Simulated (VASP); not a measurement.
Set up this calculation in VASP 6.6.1, as the native input.

```yaml
Task: single point
Functional: PBE
Potentials_or_basis: VASP PAW PBE potentials, release 64 (B, Ru_pv)
Cutoff: 500 eV
k_mesh: 16 × 16 × 16
Occupations: gaussian, width 0.1 eV
Spin: no spin polarisation
Dipole_correction: no
Further_INCAR_settings: ALGO = Normal; EDIFF = 1e-06; NBANDS = 20
```

The structure of B3Ru lies in POSCAR:

```
B3Ru
1.0
    0.0000000000      2.5525068156      2.5525068156
    2.5525068156      0.0000000000      2.5525068156
    2.5525068156      2.5525068156      0.0000000000
B Ru
3 1
Direct
    0.2500000000      0.2500000000      0.2500000000
    0.7500000000      0.7500000000      0.7500000000
    0.5000000000      0.5000000000      0.5000000000
    0.0000000000      0.0000000000      0.0000000000
```

The cell was generated, and may not be a known phase.

These files were run (other wordings do the same):

INCAR

```
SYSTEM = B3Ru
PREC = Accurate ; ENCUT = 500
EDIFF = 1E-6 ; ISMEAR = 0
SIGMA = 0.1 ; LREAL = .False.
LASPH = .True. ; NELM = 120
ALGO = Normal ; ISIF = 2
LWAVE = .False. ; LCHARG = .False.
GGA = PE ; NBANDS = 20
GGA_COMPAT = .False.
```

KPOINTS

```
Automatic mesh
0
Gamma
  16 16 16
  0 0 0
```

Potentials or basis: VASP PAW PBE potentials, release 64 (B, Ru_pv).

Command:

```console
$ cat potpaw_PBE.64/B/POTCAR potpaw_PBE.64/Ru_pv/POTCAR > POTCAR
$ mpirun -np 1 vasp_std > vasp.out
```

It gave:

```
Pressure               : 0.0 GPa
Band gap on the k mesh : zero (an odd number of electrons rules out a gap without spin polarisation)
```

Caveat: an odd number of electrons without spin polarisation forces a metal; a magnetic or distorted state may lie lower.

Run time: 71 s on 1 thread of Intel Xeon 8259CL (shared host), peak memory 0.22 GiB.
